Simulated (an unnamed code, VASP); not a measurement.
One calculation of PtSO, two programs

POSCAR

```
PtSO
1.0
    3.3419085959      0.0000000000      0.0000000000
   -1.6709542979      2.8941777412      0.0000000000
    0.0000000000      0.0000000000     29.5033824832
Pt O S
1 1 1
Direct
    0.3333333333      0.6666666667      0.3043150598
    0.6666666667      0.3333333333      0.3459200131
    0.6666666667      0.3333333333      0.2649142330
```

INCAR.step1

```
SYSTEM = PtSO
PREC     = Accurate       ! precision mode
ENCUT    = 520            ! plane-wave cutoff, eV
ISMEAR   = 0              ! smearing method
SIGMA    = 0.01           ! smearing width, eV
LREAL    = .False.        ! projectors in reciprocal space
LASPH    = .True.         ! aspherical terms in the spheres
NELM     = 100            ! most SCF steps
LDIPOL   = .True.       
IDIPOL   = 3            
DIPOL    = 0.5 0.5 0.305
NBANDS   = 18             ! bands
GGA      = PE             ! functional
ALGO     = Normal         ! electronic algorithm
EDIFF    = 1E-4           ! SCF threshold, eV
LWAVE    = .True.         ! write WAVECAR
LCHARG   = .False.        ! write CHGCAR
```

Contents of INCAR.step2:

```
SYSTEM = PtSO
PREC     = Accurate       ! precision mode
ENCUT    = 520            ! plane-wave cutoff, eV
EDIFF    = 1E-7           ! SCF threshold, eV
ISMEAR   = 0              ! smearing method
SIGMA    = 0.01           ! smearing width, eV
LREAL    = .False.        ! projectors in reciprocal space
LASPH    = .True.         ! aspherical terms in the spheres
NELM     = 100            ! most SCF steps
ALGO     = Normal         ! electronic algorithm
ISIF     = 2              ! what is computed and relaxed
LWAVE    = .False.        ! write WAVECAR
LCHARG   = .False.        ! write CHGCAR
LDIPOL   = .True.       
IDIPOL   = 3            
DIPOL    = 0.5 0.5 0.305
METAGGA  = R2SCAN         ! meta-GGA
LMIXTAU  = .True.       
NBANDS   = 18             ! bands
ISTART   = 1
```

The input KPOINTS:

```
regular mesh
0
Gamma
  12 12 1
  0 0 0
```

Input for the unnamed code:

```yaml
crystal:
  lattice:
    - [3.3419085959, 0.0, 0.0]
    - [-1.6709542979, 2.8941777412, 0.0]
    - [0.0, 0.0, 29.5033824832]
  atoms:
    - { symbol: Pt, position: [0.3333333333, 0.6666666667, 0.3043150598] }
    - { symbol: O, position: [0.6666666667, 0.3333333333, 0.3459200131] }
    - { symbol: S, position: [0.6666666667, 0.3333333333, 0.264914233] }
  periodic: [true, true, false]
kpoints:
  mp_grid: { grid: [12, 12, 1] }
  band_path:
    path:
      - [0.0, 0.0, 0.0]
      - [0.5, 0.0, 0.0]
      - [0.3333333333, 0.3333333333, 0.0]
      - [-0.078125, 0.15625, 0.0]
      - [0.161458, 0.161458, 0.0]
      - [0.2, 0.0, 0.0]
    npoints: 1
hamiltonian:
  xc: r2scan
scf:
  occupations: { method: fixed }
  n_extra_bands: 4
output:
  forces: true
  stress: true
  eigenvalues: true
```

Alike in both runs: task single point; functional r2SCAN; k mesh 12 × 12 × 1; no spin polarisation.

|  | VASP | unnamed code |
| --- | --- | --- |
| version | VASP 6.6.1 | unnamed code |
| potentials or method | VASP PAW PBE potentials, release 64 (Pt, O, S) | plane waves, PAW |
| plane-wave cutoff (eV) | 520 | 500 |
| occupations | gaussian, width 0.01 eV | fixed |
| valence electrons in the cell | 22 | 30 |

The unnamed code gave:

```
gap on the k mesh at the Fermi level (eV) : 0.66
rms of the force components (eV/Å)        : 0.000
```

Task: What did VASP give for the same quantities?

Result: gap on the k mesh at the Fermi level (eV): 0.65; rms of the force components (eV/Å): 0.018.

VASP's potentials were made for PBE, not for r2SCAN. Atom by atom the forces differ by 0.018 eV/Å (rms over components). VASP's potentials hold 22 valence electrons a cell and the unnamed code's 30, so a difference there can come from the potentials and not from the codes.

Spin-orbit coupling is off throughout.

How long it took:

- unnamed code: 13 s of wall time on 2 threads of an AMD EPYC 7R13 (Zen 3), started by `dft run input.yaml --threads 2 --pin off --max-ram 20275MiB --backend cpu --events-out ev --progress --plain --runs-dir out`.

Each time is that of a single run on a shared host, so it is rough. A time includes anything else that the run computed. The unnamed code was a development build.
